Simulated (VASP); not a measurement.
# Na in VASP: single point with PBEsol

Aim: the single point of Na with PBEsol.

Program: VASP 6.6.1. These are calculated values, not measurements. Logs are shortened: lines on timing, memory, paths and dates and some standing lists are left out, and cuts for length are marked.

## (1) The cell of the first run

The cell holds a wire or tube with vacuum around it, 2 atoms: a = 9.933 Å, b = 7.023 Å, c = 19.966 Å, α = 90.00°, β = 90.00°, γ = 90.00°.

## (2) Single point, PBEsol

Input file INCAR:

```
PREC     = Accurate       # precision mode
ENCUT    = 400            # plane-wave cutoff, eV
EDIFF    = 1E-6           # SCF threshold, eV
ISMEAR   = 1              # smearing method
SIGMA    = 0.15           # smearing width, eV
LREAL    = False          # projectors in reciprocal space
LASPH    = True           # aspherical terms in the spheres
NELM     = 120            # most SCF steps
ALGO     = Normal         # electronic algorithm
ISIF     = 2              # what is computed and relaxed
LWAVE    = False          # write WAVECAR
LCHARG   = False          # write CHGCAR
LDIPOL   = True         
IDIPOL   = 3            
DIPOL    = 0.5 0.5 0.500
GGA      = PS             # functional
NBANDS   = 14             # bands
GGA_COMPAT= False        
NELMDL   = -8
```

Input file KPOINTS:

```
Automatic mesh
0
Gamma
  2 3 1
```

Input file POSCAR:

```
Na
1.0
    9.9325067258      0.0000000000      0.0000000000
    0.0000000000      7.0233428600      0.0000000000
    0.0000000000      0.0000000000     19.9662533629
Na
2
Direct
    0.0000000000      0.0000000000      0.3756338189
    0.5000000000      0.0000000000      0.6243661811
```

Potentials or basis: VASP PAW PBE potentials, release 64 (Na_pv).

The run is started by

```console
$ cat potpaw_PBE.64/Na_pv/POTCAR > POTCAR
$ mpirun -np 1 vasp_std > vasp.out
```

OUTCAR:

```text
PREC = Accurate
   ENCUT = 400
   EDIFF = 1E-6
   ISMEAR = 1
   LREAL = False
   LASPH = True
   NELM = 120
   ISIF = 2
   GGA = PS
   NELMDL = -8

 ion  position               nearest neighbor table
   1  0.000  0.000  0.376-
   2  0.500  0.000  0.624-

  LATTYP: Found a simple orthorhombic cell.
 ALAT       =     7.0233428600
 B/A-ratio  =     1.4142135624
 C/A-ratio  =     2.8428419003

  Lattice vectors:

 A1 = (   0.0000000000,  -7.0233428600,   0.0000000000)
 A2 = (   9.9325067258,   0.0000000000,   0.0000000000)
 A3 = (   0.0000000000,   0.0000000000,  19.9662533629)

Analysis of symmetry for initial positions (statically):
=====================================================================
 Subroutine PRICEL returns:
 Original cell was already a primitive cell.

 Routine SETGRP: Setting up the symmetry group for a
 simple orthorhombic supercell.

 Subroutine GETGRP returns: Found  8 space group operations
 (whereof  4 operations were pure point group operations)
 out of a pool of  8 trial point group operations.

The static configuration has the point symmetry C_2v.
 The point group associated with its full space group is D_2h.

Analysis of symmetry for dynamics (positions and initial velocities):
=====================================================================
 Subroutine PRICEL returns:
 Original cell was already a primitive cell.

 Routine SETGRP: Setting up the symmetry group for a
 simple orthorhombic supercell.

 Subroutine GETGRP returns: Found  8 space group operations
 (whereof  4 operations were pure point group operations)
 out of a pool of  8 trial point group operations.

The dynamic configuration has the point symmetry C_2v.
 The point group associated with its full space group is D_2h.

 Subroutine INISYM returns: Found  8 space group operations
 (whereof  4 operations are pure point group operations),
 and found     1 'primitive' translations

----------------------------------------------------------------------------------------

                                     Primitive cell

  volume of cell :    1392.8339

  direct lattice vectors                    reciprocal lattice vectors
     9.932506726  0.000000000  0.000000000     0.100679519  0.000000000  0.000000000
     0.000000000  7.023342860  0.000000000     0.000000000  0.142382341  0.000000000
     0.000000000  0.000000000 19.966253363     0.000000000  0.000000000  0.050084509

  length of vectors
     9.932506726  7.023342860 19.966253363     0.100679519  0.142382341  0.050084509

  position of ions in fractional coordinates (direct lattice)
     0.000000000  0.000000000  0.375633819
     0.500000000  0.000000000  0.624366181

  ion indices of the primitive-cell ions
   primitive index   ion index
                 1           1
                 2           2

----------------------------------------------------------------------------------------

 KPOINTS: Automatic mesh

Automatic generation of k-mesh.
 Grid dimensions read from file:
 generate k-points for:    2    3    1

 Generating k-lattice:

  Cartesian coordinates                     Fractional coordinates (reciprocal lattice)
     0.050339760  0.000000000  0.000000000     0.500000000  0.000000000  0.000000000
     0.000000000  0.047460780  0.000000000     0.000000000  0.333333333  0.000000000
     0.000000000  0.000000000  0.050084509     0.000000000  0.000000000  1.000000000

  Length of vectors
     0.050339760  0.047460780  0.050084509

  Shift w.r.t. Gamma in fractional coordinates (k-lattice)
     0.000000000  0.000000000  0.000000000

 Subroutine IBZKPT returns following result:
 ===========================================

 Found      4 irreducible k-points:

 Following reciprocal coordinates:
            Coordinates               Weight
  0.000000  0.000000  0.000000      1.000000
  0.500000  0.000000  0.000000      1.000000
  0.000000  0.333333  0.000000      2.000000
  0.500000  0.333333  0.000000      2.000000
   k-points           NKPTS =      4   k-points in BZ     NKDIM =      4   number of bands    NBANDS=     14
   number of dos      NEDOS =    301   number of ions     NIONS =      2
   total plane-waves  NPLWV = 470400
   dimension x,y,z NGX =    70 NGY =   48 NGZ =  140
   dimension x,y,z NGXF=   140 NGYF=   96 NGZF=  280
   ions per type =               2
   NGX,Y,Z   is equivalent  to a cutoff of  11.72, 11.36, 11.66 a.u.
   NGXF,Y,Z  is equivalent  to a cutoff of  23.43, 22.72, 23.31 a.u.
 SYSTEM =  unknown system
   PREC   = accura    normal or accurate (medium, high low for compatibility)
   ISTART =      0    job   : 0-new  1-cont  2-samecut
   ICHARG =      2    charge: 1-file 2-atom 10-const
   ISPIN  =      1    spin polarized calculation?
   LNONCOLLINEAR =      F non collinear calculations
   LSORBIT =      F    spin-orbit coupling
   LASPH  =      T    aspherical Exc in radial PAW
   ENCUT  =  400.0 eV  29.40 Ry    5.42 a.u.  16.20 11.45 32.56*2*pi/ulx,y,z
   NELM   =    120;   NELMIN=  2; NELMDL= -8     # of ELM steps
   EDIFF  = 0.1E-05   stopping-criterion for ELM
   LREAL  =      F    real-space projection
   EDIFFG = 0.1E-04   stopping-criterion for IOM
   NSW    =      0    number of steps for IOM
   IBRION =     -1    ionic relax: 0-MD 1-quasi-New 2-CG
   NFREE  =      0    steps in history (QN), initial steepest desc. (CG)
   ISIF   =      2    stress and relaxation
   ISYM   =      2    0-nonsym 1-usesym 2-fastsym
   POTIM  = 0.5000    time-step for ionic-motion
   TEBEG  =    0.0;   TEEND  =   0.0 temperature during run
   PSTRESS=    0.0 pullay stress
   NELECT =      14.0000    total number of electrons
   NUPDOWN=      -1.0000    fix difference up-down
   EMIN   =  10.00;   EMAX   =-10.00  energy-range for DOS
   EFERMI =   0.00;   METHOD = LEGACY
   ISMEAR =     1;   SIGMA  =   0.15  broadening in eV -4-tet -1-fermi 0-gaus
   EFERMI_NEDOS =   21; number of points for ismear=-14 and -15
   IALGO  =     38    algorithm
   IMIX   =      4    mixing-type and parameters
     AMIX     =   0.40;   BMIX     =  1.00
     AMIX_MAG =   1.60;   BMIX_MAG =  1.00
  volume/ion in A,a.u.               =     696.42      4699.65
  Fermi-wavevector in a.u.,A,eV,Ry     =   0.353306  0.667652  1.698349  0.124825
  Thomas-Fermi vector in A             =   1.267446
   LORBIT       =      0    0 simple, 1 ext, 2 COOP (PROOUT), +10 PAW based schemes
   GGA     = PS    functional components
   LHFCALC =     F    Hartree Fock is set to
   AEXX    =    0.0000 exact exchange contribution
   IVDW    =     0    specifies the selected vdW correction
   LEPSILON=     F    determine dielectric tensor
   LRPA    =     F    only Hartree local field effects (RPA)
 non-spin polarized calculation
 Methfessel and Paxton  Order N= 1 SIGMA  =   0.15
  energy-cutoff  :      400.00
  volume of cell :     1392.83
 maximum number of plane-waves:     25384
 NGX is ok and might be reduce to    70

 number of electron      14.0000002 magnetization

 dipolmoment           0.000000      0.000000     -0.000000 electrons x Angstroem

 Free energy of the ion-electron system (eV)
  ---------------------------------------------------
  ext. energy  EPLUGINS =         0.00000000
  ---------------------------------------------------
  free energy    TOTEN  =        -0.27388621 eV

  energy without entropy =       -0.25914719  energy(sigma->0) =       -0.26897320

 E-fermi :  -2.4927     XC(G=0):  -1.4222

 val. band max:       -2.5008160023   @ k =   0.0000   0.0000   0.0000
 cond. band min:      -2.4288617722   @ k =   0.5000   0.3333   0.0000
 fundamental gap:      0.0719542300
 Fermi energy:        -2.4927251128

 k-point     1 :       0.0000    0.0000    0.0000
  band No.  band energies     occupation
      1     -28.5474      2.00000
      2     -28.5474      2.00000
      3     -28.5472      2.00000
      4     -28.5472      2.00000
      5     -28.5451      2.00000
      6     -28.5451      2.00000
      7      -2.7790      2.02125
      8      -2.5008      1.09115
      9      -0.8510     -0.00000
     10      -0.7217     -0.00000
     11      -0.4716     -0.00000
     12      -0.1985     -0.00000
     13       0.0400     -0.00000
     14       0.3141     -0.00000

 k-point     2 :       0.5000    0.0000    0.0000
  band No.  band energies     occupation
      1     -28.5474      2.00000
      2     -28.5474      2.00000
      3     -28.5472      2.00000
      4     -28.5472      2.00000
      5     -28.5451      2.00000
      6     -28.5451      2.00000
      7      -2.6243      2.01456
      8      -2.6243      2.01456
      9      -1.0103     -0.00000
     10      -1.0103     -0.00000
     11      -0.3352     -0.00000
     12      -0.3352     -0.00000
     13       0.4526     -0.00000
     14       0.4526     -0.00000

 k-point     3 :       0.0000    0.3333    0.0000
  band No.  band energies     occupation
      1     -28.5474      2.00000
      2     -28.5474      2.00000
      3     -28.5472      2.00000
      4     -28.5472      2.00000
      5     -28.5451      2.00000
      6     -28.5451      2.00000
      7      -2.5774      1.80670
      8      -2.3077     -0.07089
      9      -0.9114     -0.00000
     10      -0.6118     -0.00000
     11      -0.5976     -0.00000
     12      -0.5025     -0.00000
     13      -0.2066     -0.00000
     14       0.0129     -0.00000

 k-point     4 :       0.5000    0.3333    0.0000
  band No.  band energies     occupation
      1     -28.5474      2.00000
      2     -28.5474      2.00000
      3     -28.5472      2.00000
      4     -28.5472      2.00000
      5     -28.5451      2.00000
      6     -28.5451      2.00000
      7      -2.4289      0.34672
      8      -2.4289      0.34672
      9      -0.7736     -0.00000
     10      -0.7736     -0.00000
     11      -0.7166     -0.00000
     12      -0.7166     -0.00000
     13      -0.0825     -0.00000
     14      -0.0825     -0.00000

------------------------ aborting loop because EDIFF is reached ----------------------------------------

 vacuum level on the upper side and lower side of the slab       (xc-potential included)        -0.188        -0.188

  FORCE on cell =-STRESS in cart. coord.  units (eV):
  Direction    XX          YY          ZZ          XY          YZ          ZX
  --------------------------------------------------------------------------------------
  -------------------------------------------------------------------------------------
  Total       -0.4567086     -0.7688894     -0.4427226      0.0000000      0.0000000      0.0000000
  in kB       -0.5253520     -0.8844537     -0.5092640      0.0000000      0.0000000      0.0000000
  external PRESSURE =      -0.6396899 kB  Pullay stress =       0.0000000 kB

 VOLUME and BASIS-vectors are now :
 -----------------------------------------------------------------------------
  energy-cutoff  :      400.00
  volume of cell :     1392.83
      direct lattice vectors                 reciprocal lattice vectors
     9.932506726  0.000000000  0.000000000     0.100679519  0.000000000  0.000000000
     0.000000000  7.023342860  0.000000000     0.000000000  0.142382341  0.000000000
     0.000000000  0.000000000 19.966253363     0.000000000  0.000000000  0.050084509

 POSITION                                       TOTAL-FORCE (eV/Angst)
 -----------------------------------------------------------------------------------
      0.00000      0.00000      7.50000         0.000000      0.000000      0.070399
      4.96625      0.00000     12.46625         0.000000      0.000000     -0.070399
 -----------------------------------------------------------------------------------
    total drift:                                0.000000      0.000000      0.000000

  FREE ENERGIE OF THE ION-ELECTRON SYSTEM (eV)
  ---------------------------------------------------
  free  energy   TOTEN  =        -0.2738862118 eV

  energy  without entropy=       -0.2591471859  energy(sigma->0) =       -0.26897320

 vacuum level on the upper side and lower side of the slab         0.048         0.048
```

It took 4.2 min on 1 thread of Intel Xeon (Emerald Rapids), shared host; peak memory 0.85 GiB.

What came out:

```yaml
Free_energy: -0.2739 eV
Largest_force: 0.070 eV/Å
Band_gap_on_the_k_mesh: zero (bands 7 and 8 overlap by 0.20 eV)
```

Forces in eV/Å, atoms in the order of the input:
```
Na   0.000  0.000  0.070
Na   0.000  0.000 -0.070
```

Caveat: the PAW data sets were made with another functional, which shifts forces and pressure a little.

The gap in the log of VASP goes by the Fermi energy; the results here count the filled bands.